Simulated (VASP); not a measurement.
Write the native input for VASP 6.6.1 that does the following.

| Property | Result |
| --- | --- |
| Task | single point |
| Functional | PBE |
| Potentials or basis | VASP PAW PBE potentials, release 64 (Na_pv, Eu, C) |
| Cutoff | 520 eV |
| k mesh | 4 × 4 × 4 |
| Occupations | gaussian, width 0.1 eV |
| Spin | collinear spin, ferromagnetic start |
| Starting moments | [0.0, 7.0, 0.0, 0.0, 0.0, 0.0] μB |
| Dipole correction | no |
| Further INCAR settings | ALGO = Normal; EDIFF = 1e-06; NBANDS = 33 |

The structure of NaEuC4 lies in POSCAR:

```
NaEuC4
1.0
    0.0000000000      3.3422651462      3.3422651462
    3.3422651462      0.0000000000      3.3422651462
    3.3422651462      3.3422651462      0.0000000000
Na Eu C
1 1 4
Direct
    0.5000000000      0.5000000000      0.5000000000
    0.7500000000      0.7500000000      0.7500000000
    0.7516948489      0.0827683837      0.0827683837
    0.0827683837      0.0827683837      0.0827683837
    0.0827683837      0.7516948489      0.0827683837
    0.0827683837      0.0827683837      0.7516948489
```

The input as run:

INCAR

```
SYSTEM = NaEuC4
ALGO     = Normal         ! electronic algorithm
EDIFF    = 1E-6           ! SCF threshold, eV
ENCUT    = 520            ! plane-wave cutoff, eV
GGA      = PE             ! functional
ISIF     = 2              ! what is computed and relaxed
ISMEAR   = 0              ! smearing method
ISPIN    = 2              ! spin polarisation
LASPH    = .True.         ! aspherical terms in the spheres
LCHARG   = .True.         ! write CHGCAR
LELF     = .True.         ! ELF
LMAXMIX  = 6              ! l up to which the mixer works
LORBIT   = 11             ! projections on sites
LREAL    = .False.        ! projectors in reciprocal space
LVHAR    = .True.       
LWAVE    = .False.        ! write WAVECAR
MAGMOM   = 0 7 0 0 0 0    ! initial moments
NBANDS   = 33             ! bands
NELM     = 150            ! most SCF steps
PREC     = Accurate       ! precision mode
SIGMA    = 0.1            ! smearing width, eV
```

KPOINTS

```
k-points
0
Gamma
  4 4 4
  0 0 0
```

Potentials or basis: VASP PAW PBE potentials, release 64 (Na_pv, Eu, C).

Command:

```bash
$ cat potpaw_PBE.64/Na_pv/POTCAR potpaw_PBE.64/Eu/POTCAR potpaw_PBE.64/C/POTCAR > POTCAR
$ mpirun -np 1 vasp_std > vasp.out
```

It gave:

* Pressure: 0.0 GPa
* Largest force: 0.119 eV/Å
* Band gap on the k mesh: zero (filled and empty bands overlap)
* Net moment: 6.00 μB per cell
* Site moments: Na +0.01; Eu +6.33; C -0.10 μB
* Valence electrons inside the program's atomic spheres: Na 6.05; Eu 14.71; C 2.40

Caveat: the k points lie up to 0.41 Å⁻¹ apart; spin-orbit coupling is left out, which moves the levels of the heavy elements; without U or exact exchange the f levels are misplaced, which can close gaps and shift moments and volumes.

Wall time 110 s on 1 thread of Oxide Virtual Turin-like Processor (shared host), peak memory 0.23 GiB.
